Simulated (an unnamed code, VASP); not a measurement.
# CaSe: VASP beside the unnamed code

Contents of POSCAR:

```
CaSe
1.0
    3.6347849189      0.0000000000      0.0000000000
    0.0000000000      3.6347849189      0.0000000000
    0.0000000000      0.0000000000      3.6347849189
Ca Se
1 1
Direct
    0.0000000000      0.0000000000      0.0000000000
    0.5000000000      0.5000000000      0.5000000000
```

Contents of INCAR.step1:

```
SYSTEM = CaSe
  PREC = Accurate
  ENCUT = 550
  ISMEAR = 1
  SIGMA = 0.001
  LREAL = .FALSE.
  LASPH = .TRUE.
  NELM = 120
  NBANDS = 15
  GGA = PE
  ALGO = Normal
  EDIFF = 1E-5
  LWAVE = .TRUE.
  LCHARG = .FALSE.
  GGA_COMPAT = .FALSE.
```

The input INCAR.step2:

```
SYSTEM = CaSe
  PREC = Accurate
  ENCUT = 550
  EDIFF = 1E-6
  ISMEAR = 1
  SIGMA = 0.001
  LREAL = .FALSE.
  LASPH = .TRUE.
  NELM = 120
  ALGO = Normal
  ISIF = 2
  LWAVE = .FALSE.
  LCHARG = .FALSE.
  METAGGA = R2SCAN
  LMIXTAU = .TRUE.
  NBANDS = 15
  ISTART = 1
  GGA_COMPAT = .FALSE.
```

KPOINTS

```
regular mesh
0
G
  6 6 6
  0 0 0
```

Input for the unnamed code:

```yaml
crystal:
  lattice:
    - [3.6347849189, 0.0, 0.0]
    - [0.0, 3.6347849189, 0.0]
    - [0.0, 0.0, 3.6347849189]
  atoms:
    - { symbol: Ca, position: [0.0, 0.0, 0.0] }
    - { symbol: Se, position: [0.5, 0.5, 0.5] }
kpoints:
  mp_grid: { grid: [6, 6, 6] }
hamiltonian:
  xc: r2scan
scf:
  occupations: { method: cold, width: 0.001 }
  n_extra_bands: 4
output:
  forces: true
  stress: true
  eigenvalues: true
```

Alike in both runs: task single point; functional r2SCAN; k mesh 6 × 6 × 6; no spin polarisation.

```csv
,VASP,unnamed code
version,VASP 6.6.1,unnamed code
potentials or method,"VASP PAW PBE potentials, release 64 (Ca_sv, Se)",plane waves
plane-wave cutoff (eV),550,500
occupations,"methfessel-paxton of order 1, width 0.001 eV","cold, width 0.001 eV"
valence electrons in the cell,16,26
```

|  | VASP | unnamed code | unnamed code less VASP |
| --- | --- | --- | --- |
| gap on the k mesh at the Fermi level (eV) | 1.24 | 1.23 | -0.008 |
| pressure (GPa) | 0.2 | 0.0 | -0.23 |

VASP's potentials were made for PBE, not for r2SCAN. VASP's potentials hold 16 valence electrons a cell and the unnamed code's 26, so a difference there can come from the potentials and not from the codes.

How long it took:

- unnamed code: 1.1 s of wall time on 4 threads of an Arm Neoverse V1, started by `dft run input.yaml --threads 4 --pin off --max-ram 3686MiB --backend cpu --events-out ev --progress --plain --runs-dir out`.

Each time is that of a single run on a shared host, so it is rough. A run may also have computed things that aren't shown. The unnamed code was a development build. These times show the scale of the cost.
